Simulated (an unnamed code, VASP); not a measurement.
# InSbO: VASP beside the unnamed code

```
In Sb O
1.0
     4.33539    0.00000    0.00000
    -2.16770    3.75456    0.00000
     0.00000    0.00000    4.36912
In Sb O
1 1 1
Direct
  0.00000 0.00000 0.00000
  0.33333 0.66667 0.50000
  0.66667 0.33333 0.50000
```

Change from the starting cell: species swapped into the NdAlSi type (P-6m2, No. 187).

Alike in both runs: task relaxation of cell and atoms; functional PBE; k mesh 6 × 6 × 4; occupations gaussian, width 0.1 eV; no spin polarisation.

|  | VASP | unnamed code |
| --- | --- | --- |
| version | VASP 6.6.1 | unnamed code |
| potentials or method | VASP PAW PBE potentials, release 64 (In_d, Sb, O) | scalar-relativistic, plane waves, PAW |
| plane-wave cutoff (eV) | 600 | 420 |
| valence electrons in the cell | 24 | 34 |

|  | VASP | unnamed code | unnamed code less VASP |
| --- | --- | --- | --- |
| gap on the k mesh at the Fermi level, each at its own relaxed structure (eV) | none | none | - |
| relaxed volume (Å³/atom) | 23.16 | 23.57 | +0.406 |
| relaxed length of the cell vector where the two differ most in proportion (Å) | 5.368 | 5.478 | +0.1108 |

A gap of «none» marks a metal or a gap that the smearing closes. VASP's potentials hold 24 valence electrons a cell and the unnamed code's 34, so a difference there can come from the potentials and not from the codes.

Neither program's run includes spin-orbit coupling.

Cost of the runs:

|  | VASP | unnamed code |
| --- | --- | --- |
| wall time | not given | 58 s |
| run on | 1 core | 1 thread |
| processor | Intel Xeon 6975P-C (Granite Rapids) | Intel Xeon Platinum 8488C (Sapphire Rapids) |
| launch command | `mpirun -np 1 vasp_std > vasp.out` | `dft run input.yaml --threads 1 --pin off --max-ram 2560MiB --backend cpu --events-out ev --progress --plain --runs-dir out` |

Each time is that of a single run on a shared host, so it is rough. The unnamed code's time covers its whole relaxation, of 13 steps. The unnamed code was a development build.
